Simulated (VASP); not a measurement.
Input of a VASP 6.6.1 run:

INCAR

```
PREC     = Accurate       # precision mode
ENCUT    = 520            # plane-wave cutoff, eV
EDIFF    = 1E-6           # SCF threshold, eV
ISMEAR   = 0              # smearing method
SIGMA    = 0.1            # smearing width, eV
LREAL    = F              # projectors in reciprocal space
LASPH    = T              # aspherical terms in the spheres
NELM     = 100            # most SCF steps
ALGO     = Normal         # electronic algorithm
ISIF     = 2              # what is computed and relaxed
LWAVE    = F              # write WAVECAR
LCHARG   = T              # write CHGCAR
GGA      = PE             # functional
LELF     = T              # ELF
LVHAR    = T            
NBANDS   = 36             # bands
```

The input KPOINTS:

```
Automatic mesh
0
Gamma
  6 6 4
```

The input POSCAR:

```
Nd2Hf2F
1.0
    4.8667989100      0.0000000000      0.0000000000
   -2.4333994600      4.2147714900      0.0000000000
    0.0000000000      0.0000000000      5.0241352500
Nd Hf F
2 2 1
Direct
    0.3333333300      0.6666666700      0.5000000000
    0.6666666700      0.3333333300      0.5000000000
    0.3333333300      0.6666666700      0.0000000000
    0.6666666700      0.3333333300      0.0000000000
    0.0000000000      0.0000000000      0.0000000000
```

Potentials or basis: VASP PAW PBE potentials, release 64 (Nd, Hf_pv, F).

The run is started by

```sh
$ cat potpaw_PBE.64/Nd/POTCAR potpaw_PBE.64/Hf_pv/POTCAR potpaw_PBE.64/F/POTCAR > POTCAR
$ mpirun -np 1 vasp_std > vasp.out
```

Task: What does it give for the band gap on the k mesh?

Result: Zero (an odd number of electrons rules out a gap without spin polarisation).

Task: Predict the pressure.

Result: 10.1 GPa.

Stress tensor (GPa, compression positive):
```
-0.31  0.00  0.00
 0.00 -0.31  0.00
 0.00  0.00 31.00
```

Caveat: the cell stands under pressure; spin-orbit coupling is left out, which moves the levels of the heavy elements; an odd number of electrons without spin polarisation forces a metal; a magnetic or distorted state may lie lower; the run has no spin polarisation; semilocal functionals describe open f shells poorly, which spoils levels, moments and volumes. With open d or f shells a metallic result of PBE can be an artefact of self-interaction; +U or a hybrid may open a gap.

Time and hardware: the PBE single point behind this (5 atoms in its input) took 4.6 min of wall time on one MPI rank of AMD EPYC 7R43 (Zen 3). The host was shared, so the time is rough.
